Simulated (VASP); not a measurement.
CaF2, 3 atoms in the cell. The structure is cubic, space group Fm-3m (No. 225). The conventional cell has a = 5.439 Å, b = 5.439 Å, c = 5.439 Å, α = 90.00°, β = 90.00°, γ = 90.00°. Within 3.1 Å of Ca (site symmetry m-3m) lie 8 F at 2.36 Å. Within 3.1 Å of F (site symmetry -43m) lie 4 Ca at 2.36 Å and 6 F at 2.72 Å. 

| Property | Result |
| --- | --- |
| Program | VASP 6.6.1 |
| Task | single point |
| Functional | r2SCAN |
| Potentials or basis | VASP PAW PBE potentials, release 64 (Ca_sv, F) |
| Cutoff | 660 eV |
| k mesh | 6 × 6 × 6 |
| Occupations | gaussian, width 0.01 eV |
| Spin | no spin polarisation |
| Dipole correction | no |
| Further INCAR settings | ALGO = Normal; EDIFF = 1e-06; NBANDS = 19 |

Potentials or basis: VASP PAW PBE potentials, release 64 (Ca_sv, F).

Command:

```sh
$ cat potpaw_PBE.64/Ca_sv/POTCAR potpaw_PBE.64/F/POTCAR > POTCAR
$ cp INCAR.step1 INCAR
$ mpirun -np 1 vasp_std > vasp.out
$ cp INCAR.step2 INCAR
$ mpirun -np 1 vasp_std > vasp.out
```

Hardware: 1 thread of AMD EPYC 7R13, with other jobs on the host.

Task: How long does it take, and how much memory?

Result: Wall time 110 s on 1 thread of AMD EPYC 7R13, with other jobs on the host, peak memory 0.19 GiB. Counts: k points 16.
